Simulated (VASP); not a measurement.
# MnS (Fm-3m) in VASP: a series of runs

The runs below take MnS through relaxation of cell and atoms, single point, with LDA+U.

All numbers are computed with VASP 6.6.1; they aren't measurements. Logs are shortened: lines on timing, memory, paths and dates and some standing lists are left out, and cuts for length are marked.

## (1) The cell of the first run

Symmetry: Fm-3m, No. 225, cubic system. Conventional cell: a = 5.209 Å, b = 5.209 Å, c = 5.209 Å, α = 90.00°, β = 90.00°, γ = 90.00°. Within 3.4 Å of Mn (site symmetry m-3m) lie 6 S at 2.60 Å. Within 3.4 Å of S (site symmetry m-3m) lie 6 Mn at 2.60 Å.

## (2) Relaxation of cell and atoms, LDA+U, collinear spin, ferromagnetic start

INCAR

```
SYSTEM = MnS
PREC = Accurate ; ENCUT = 680
EDIFF = 1E-7 ; ISMEAR = -1
SIGMA = 0.05 ; LREAL = .False.
LASPH = .True. ; NELM = 200
ALGO = Normal ; ISIF = 3
LWAVE = .False. ; LCHARG = .False.
ISPIN = 2 ; MAGMOM = 4 0
LORBIT = 11 ; LMAXMIX = 4
LDAU = .True. ; LDAUTYPE = 2
LDAUL = 2 -1 ; LDAUU = 2 0
LDAUJ = 0 0 ; LDAUPRINT = 1
IBRION = 2 ; NSW = 60
EDIFFG = -0.01 ; GGA_COMPAT = .False.
NELMIN = 4
```

KPOINTS

```
regular mesh
0
Gamma
  9 9 9
  0 0 0
```

POSCAR

```
MnS
1.0
    0.0000000000      2.6045000000      2.6045000000
    2.6045000000      0.0000000000      2.6045000000
    2.6045000000      2.6045000000      0.0000000000
Mn S
1 1
Direct
    0.0000000000      0.0000000000      0.0000000000
    0.5000000000      0.5000000000      0.5000000000
```

Potentials or basis: VASP PAW LDA potentials, release 64 (Mn_sv, S).

Started as:

```bash
> cat potpaw_LDA.64/Mn_sv/POTCAR potpaw_LDA.64/S/POTCAR > POTCAR
> mpirun -np 1 vasp_std > vasp.out
```

OUTCAR:

```text
SYSTEM = MnS
   PREC = Accurate
   ENCUT = 680
   EDIFF = 1E-7
   ISMEAR = -1
   LREAL = .False.
   LASPH = .True.
   NELM = 200
   ISIF = 3
   ISPIN = 2
   LORBIT = 11
   IBRION = 2
   NSW = 60
   EDIFFG = -0.01
   NELMIN = 4

 ion  position               nearest neighbor table
   1  0.000  0.000  0.000-   2 2.60   2 2.60   2 2.60   2 2.60   2 2.60   2 2.60
   2  0.500  0.500  0.500-   1 2.60   1 2.60   1 2.60   1 2.60   1 2.60   1 2.60

  LATTYP: Found a face centered cubic cell.
 ALAT       =     5.2090000000

  Lattice vectors:

 A1 = (   0.0000000000,   2.6045000000,   2.6045000000)
 A2 = (   2.6045000000,   0.0000000000,   2.6045000000)
 A3 = (   2.6045000000,   2.6045000000,   0.0000000000)

Analysis of symmetry for initial positions (statically):
=====================================================================
 Subroutine PRICEL returns:
 Original cell was already a primitive cell.

 Routine SETGRP: Setting up the symmetry group for a
 face centered cubic supercell.

 Subroutine GETGRP returns: Found 48 space group operations
 (whereof 48 operations were pure point group operations)
 out of a pool of 48 trial point group operations.

The static configuration has the point symmetry O_h .

Analysis of symmetry for dynamics (positions and initial velocities):
=====================================================================
 Subroutine PRICEL returns:
 Original cell was already a primitive cell.

 Routine SETGRP: Setting up the symmetry group for a
 face centered cubic supercell.

 Subroutine GETGRP returns: Found 48 space group operations
 (whereof 48 operations were pure point group operations)
 out of a pool of 48 trial point group operations.

The dynamic configuration has the point symmetry O_h .

Analysis of structural, dynamic, and magnetic symmetry:
=====================================================================
 Subroutine PRICEL returns:
 Original cell was already a primitive cell.

 Routine SETGRP: Setting up the symmetry group for a
 face centered cubic supercell.

 Subroutine GETGRP returns: Found 48 space group operations
 (whereof 48 operations were pure point group operations)
 out of a pool of 48 trial point group operations.

The overall configuration has the point symmetry O_h .

 Subroutine INISYM returns: Found 48 space group operations
 (whereof 48 operations are pure point group operations),
 and found     1 'primitive' translations

----------------------------------------------------------------------------------------

                                     Primitive cell

  volume of cell :      35.3348

  direct lattice vectors                    reciprocal lattice vectors
     0.000000000  2.604500000  2.604500000    -0.191975427  0.191975427  0.191975427
     2.604500000  0.000000000  2.604500000     0.191975427 -0.191975427  0.191975427
     2.604500000  2.604500000  0.000000000     0.191975427  0.191975427 -0.191975427

  length of vectors
     3.683319223  3.683319223  3.683319223     0.332511194  0.332511194  0.332511194

  position of ions in fractional coordinates (direct lattice)
     0.000000000  0.000000000  0.000000000
     0.500000000  0.500000000  0.500000000

  ion indices of the primitive-cell ions
   primitive index   ion index
                 1           1
                 2           2

----------------------------------------------------------------------------------------

 KPOINTS: regular mesh

Automatic generation of k-mesh.
 Grid dimensions read from file:
 generate k-points for:    9    9    9

 Generating k-lattice:

[... 60 lines left out ...]
   NELM   =    200;   NELMIN=  4; NELMDL= -5     # of ELM steps
   EDIFF  = 0.1E-06   stopping-criterion for ELM
   LREAL  =      F    real-space projection
   EDIFFG = -.1E-01   stopping-criterion for IOM
   NSW    =     60    number of steps for IOM
   IBRION =      2    ionic relax: 0-MD 1-quasi-New 2-CG
   NFREE  =      1    steps in history (QN), initial steepest desc. (CG)
   ISIF   =      3    stress and relaxation
   ISYM   =      2    0-nonsym 1-usesym 2-fastsym
   POTIM  = 0.5000    time-step for ionic-motion
   TEBEG  =    0.0;   TEEND  =   0.0 temperature during run
   PSTRESS=    0.0 pullay stress
   NELECT =      21.0000    total number of electrons
   NUPDOWN=      -1.0000    fix difference up-down
   EMIN   =  10.00;   EMAX   =-10.00  energy-range for DOS
   EFERMI =   0.00;   METHOD = LEGACY
   ISMEAR =    -1;   SIGMA  =   0.05  broadening in eV -4-tet -1-fermi 0-gaus
   EFERMI_NEDOS =   21; number of points for ismear=-14 and -15
   IALGO  =     38    algorithm
   IMIX   =      4    mixing-type and parameters
     AMIX     =   0.40;   BMIX     =  1.00
     AMIX_MAG =   1.60;   BMIX_MAG =  1.00
  volume/ion in A,a.u.               =      17.67       119.23
  Fermi-wavevector in a.u.,A,eV,Ry     =   1.376407  2.601032 25.776190  1.894496
  Thomas-Fermi vector in A             =   2.501655
   LORBIT       =     11    0 simple, 1 ext, 2 COOP (PROOUT), +10 PAW based schemes
 LDA+U is selected, type is set to LDAUTYPE =  2
   angular momentum for each species LDAUL =     2   -1
   U (eV)           for each species LDAUU =   2.0  0.0
   J (eV)           for each species LDAUJ =   0.0  0.0
   GGA     = CA    functional components
   LHFCALC =     F    Hartree Fock is set to
   AEXX    =    0.0000 exact exchange contribution
   IVDW    =     0    specifies the selected vdW correction
   LEPSILON=     F    determine dielectric tensor
   LRPA    =     F    only Hartree local field effects (RPA)
 conjugate gradient relaxation of ions
 spin polarized calculation
  energy-cutoff  :      680.00
  volume of cell :       35.33
 maximum number of plane-waves:      1434
   NGX = 15   NGY = 15   NGZ = 15

--------------------------------------- Ionic step        1  -------------------------------------------

 number of electron      20.9999996 magnetization       4.8728669

 Free energy of the ion-electron system (eV)
  ---------------------------------------------------
  ext. energy  EPLUGINS =         0.00000000
  ---------------------------------------------------
  free energy    TOTEN  =       -14.16432940 eV

  energy without entropy =      -14.16046889  energy(sigma->0) =      -14.16239914

------------------------ aborting loop because EDIFF is reached ----------------------------------------

  FORCE on cell =-STRESS in cart. coord.  units (eV):
  Direction    XX          YY          ZZ          XY          YZ          ZX
  --------------------------------------------------------------------------------------
  -------------------------------------------------------------------------------------
  Total       -1.4918130     -1.4918130     -1.4918130     -0.0000000     -0.0000000      0.0000000
  in kB      -67.6428470    -67.6428470    -67.6428470     -0.0000000     -0.0000000      0.0000000
  external PRESSURE =     -67.6428470 kB  Pullay stress =       0.0000000 kB
[... 53 lines left out ...]
  FREE ENERGIE OF THE ION-ELECTRON SYSTEM (eV)
  ---------------------------------------------------
  free  energy   TOTEN  =       -14.2420602667 eV

  energy  without entropy=      -14.2359593149  energy(sigma->0) =      -14.23900979

atom =   1  type =  1  l = 2

 onsite density matrix

spin component  1

  0.8802  0.0000  0.0000 -0.0000 -0.0000
  0.0000  0.8802 -0.0000 -0.0000 -0.0000
  0.0000 -0.0000  0.8716 -0.0000  0.0000
 -0.0000 -0.0000 -0.0000  0.8802 -0.0000
 -0.0000 -0.0000  0.0000 -0.0000  0.8716

spin component  2

  0.0490 -0.0000  0.0000 -0.0000  0.0000
 -0.0000  0.0490  0.0000 -0.0000 -0.0000
  0.0000  0.0000  0.0938  0.0000 -0.0000
 -0.0000 -0.0000  0.0000  0.0490 -0.0000
  0.0000 -0.0000 -0.0000 -0.0000  0.0938

 occupancies and eigenvectors

  o =  0.0490  v =  0.0000  0.0000  0.0000  0.0000  0.0000 -0.0017  0.0101  0.0000 -0.9999 -0.0000      0.0000  0.0000  0.0000  0.0000  0.0000  0.0000  0.0000  0.0000  0.0000  0.0000
  o =  0.0490  v =  0.0000  0.0000  0.0000  0.0000  0.0000 -0.0025 -0.9999  0.0000 -0.0101 -0.0000      0.0000  0.0000  0.0000  0.0000  0.0000  0.0000  0.0000  0.0000  0.0000  0.0000
  o =  0.0490  v =  0.0000  0.0000  0.0000  0.0000  0.0000  1.0000 -0.0025 -0.0000 -0.0018 -0.0000      0.0000  0.0000  0.0000  0.0000  0.0000  0.0000  0.0000  0.0000  0.0000  0.0000
  o =  0.0938  v =  0.0000  0.0000  0.0000  0.0000  0.0000 -0.0000 -0.0000 -1.0000 -0.0000  0.0019      0.0000  0.0000  0.0000  0.0000  0.0000  0.0000  0.0000  0.0000  0.0000  0.0000
  o =  0.0938  v =  0.0000  0.0000  0.0000  0.0000  0.0000  0.0000 -0.0000  0.0019 -0.0000  1.0000      0.0000  0.0000  0.0000  0.0000  0.0000  0.0000  0.0000  0.0000  0.0000  0.0000
  o =  0.8716  v =  0.0000 -0.0000 -0.0462  0.0000 -0.9989  0.0000  0.0000  0.0000  0.0000  0.0000      0.0000  0.0000  0.0000  0.0000  0.0000  0.0000  0.0000  0.0000  0.0000  0.0000
  o =  0.8716  v =  0.0000  0.0000 -0.9989 -0.0000  0.0462  0.0000  0.0000  0.0000  0.0000  0.0000      0.0000  0.0000  0.0000  0.0000  0.0000  0.0000  0.0000  0.0000  0.0000  0.0000
  o =  0.8802  v =  1.0000  0.0000  0.0000  0.0000  0.0000  0.0000  0.0000  0.0000  0.0000  0.0000      0.0000  0.0000  0.0000  0.0000  0.0000  0.0000  0.0000  0.0000  0.0000  0.0000
  o =  0.8802  v =  0.0000 -0.9951 -0.0000 -0.0993  0.0000  0.0000  0.0000  0.0000  0.0000  0.0000      0.0000  0.0000  0.0000  0.0000  0.0000  0.0000  0.0000  0.0000  0.0000  0.0000
  o =  0.8802  v =  0.0000  0.0993  0.0000 -0.9951 -0.0000  0.0000  0.0000  0.0000  0.0000  0.0000      0.0000  0.0000  0.0000  0.0000  0.0000  0.0000  0.0000  0.0000  0.0000  0.0000

--------------------------------------- Ionic step        3  -------------------------------------------

 number of electron      20.9999998 magnetization       4.6831634

 Free energy of the ion-electron system (eV)
  ---------------------------------------------------
  ext. energy  EPLUGINS =         0.00000000
  ---------------------------------------------------
  free energy    TOTEN  =       -14.24231635 eV

  energy without entropy =      -14.23636103  energy(sigma->0) =      -14.23933869

 E-fermi :   8.8193     XC(G=0): -11.5191

 val. band max:        8.7749898773   @ k =   0.3333   0.0000   0.0000
 cond. band min:       8.8199841405   @ k =   0.4444   0.3333   0.1111
 fundamental gap:      0.0449942631
 Fermi energy:         8.8193327694

 spin component 1

 k-point     1 :       0.0000    0.0000    0.0000
  band No.  band energies     occupation
      1     -72.0865      1.00000
      2     -41.3150      1.00000
      3     -41.3150      1.00000
      4     -41.3150      1.00000
      5      -6.4196      1.00000
      6       4.7630      1.00000
[... 936 lines left out ...]
  FREE ENERGIE OF THE ION-ELECTRON SYSTEM (eV)
  ---------------------------------------------------
  free  energy   TOTEN  =       -14.2423163474 eV

  energy  without entropy=      -14.2363610317  energy(sigma->0) =      -14.23933869

 reached required accuracy - stopping structural energy minimisation

 total charge

# of ion       s       p       d       tot
------------------------------------------
    1        2.141   6.021   4.696  12.857
    2        1.325   2.432   0.000   3.757
--------------------------------------------------
tot          3.466   8.452   4.696  16.614

 magnetization (x)

# of ion       s       p       d       tot
------------------------------------------
    1        0.033   0.019   4.034   4.087
    2        0.027   0.080   0.000   0.107
--------------------------------------------------
tot          0.060   0.099   4.034   4.194
```

It took 2.3 min on 1 thread of Intel Xeon Platinum 8488C (Sapphire Rapids), shared host; peak memory 0.19 GiB.

What came out:

| Property | Result |
| --- | --- |
| Free energy | -14.2423 eV |
| Relaxed volume | 15.92 Å³/atom |
| Relaxed cell | a = 3.558 Å, b = 3.558 Å, c = 3.558 Å, α = 60.00°, β = 60.00°, γ = 60.00° |
| Space group after relaxing (to 0.1 Å) | Fm-3m (No. 225) |
| Energy gained by relaxing | 39.0 meV/atom |
| Ionic steps | 3 |
| Pressure after relaxing | 0.0 GPa |
| Net moment | 4.68 μB per cell |
| Site moments | Mn +4.09; S +0.11 μB |
| Valence electrons inside the program's atomic spheres | Mn 12.86; S 3.76 |

The path:
```
step  energy change (eV)  largest force (eV/Å)  pressure (GPa)  volume (Å³)
   1              0.0000                0.0000           -6.76        35.33
   2             -0.0777                0.0000            0.44        31.66
   3             -0.0780                0.0000           -0.01        31.84
```

Final structure:
```
Mn S
1.0
     0.00000    2.51566    2.51566
     2.51566    0.00000    2.51566
     2.51566    2.51566    0.00000
Mn S
1 1
Direct
  0.00000 0.00000 0.00000
  0.50000 0.50000 0.50000
```

Eigenvalues of the final occupation matrices:
```tsv
site	spin	trace	eigenvalues
site 1 d	1	4.38	0.87 0.87 0.88 0.88 0.88
site 1 d	2	0.33	0.05 0.05 0.05 0.09 0.09
```

Caveat: a cell with one magnetic atom can't hold antiferromagnetic order, which such compounds often take. The state reached can hang on the start; a lower one may exist.

## (3) Single point, LDA+U, collinear spin, ferromagnetic start

INCAR

```
SYSTEM = MnS
  ALGO = Fast
  EDIFF = 1E-6
  ENCUT = 520
  GGA = CA
  ISIF = 2
  ISMEAR = -1
  ISPIN = 2
  LASPH = .TRUE.
  LCHARG = .TRUE.
  LDAU = .TRUE.
  LDAUJ = 0 0
  LDAUL = 2 -1
  LDAUPRINT = 1
  LDAUTYPE = 2
  LDAUU = 1 0
  LELF = .TRUE.
  LMAXMIX = 4
  LORBIT = 11
  LREAL = .FALSE.
  LVHAR = .TRUE.
  LWAVE = .FALSE.
  MAGMOM = 4 0
  NBANDS = 20
  NELM = 150
  PREC = Accurate
  SIGMA = 0.05
```

KPOINTS

```
k-points
0
G
  9 9 9
  0 0 0
```

POSCAR is that of step 2.

Potentials or basis: VASP PAW LDA potentials, release 64 (Mn_pv, S).

Started as:

```bash
> cat potpaw_LDA.64/Mn_pv/POTCAR potpaw_LDA.64/S/POTCAR > POTCAR
> mpirun -np 1 vasp_std > vasp.out
```

Wall time 97 s (1 thread of Oxide Virtual Turin-like, shared host); peak memory 0.13 GiB.

The run converged. Its results:

```
Free energy                                           : -14.5786 eV
Pressure                                              : -8.6 GPa
Net moment                                            : 4.76 μB per cell
Site moments                                          : Mn +4.28; S +0.11 μB
Valence electrons inside the program's atomic spheres : Mn 11.33; S 3.71
```

Levels at points of the mesh, in eV from the Fermi level:
Spin up:
```csv
k point,band 9,band 10,band 11,band 12,band 13,band 14,band 15,band 16
"(0.00, 0.00, 0.00)",-3.53,-1.78,-1.78,-1.78,1.71,8.56,8.56,8.56
```
Spin down:
| k point | band 4 | band 5 | band 6 | band 7 | band 8 | band 9 | band 10 | band 11 |
| --- | --- | --- | --- | --- | --- | --- | --- | --- |
| (0.00, 0.00, 0.00) | -14.11 | -1.50 | -1.50 | -1.50 | 0.40 | 0.40 | 0.40 | 0.50 |

Eigenvalues of the final occupation matrices:
| site | spin | trace | eigenvalues |
| --- | --- | --- | --- |
| site 1 d | 1 | 4.59 | 0.92 0.92 0.92 0.92 0.92 |
| site 1 d | 2 | 0.37 | 0.05 0.05 0.05 0.11 0.11 |

Caveat: the cell stands under tension; a cell with one magnetic atom can't hold antiferromagnetic order, which such compounds often take. The state reached can hang on the start; a lower one may exist.
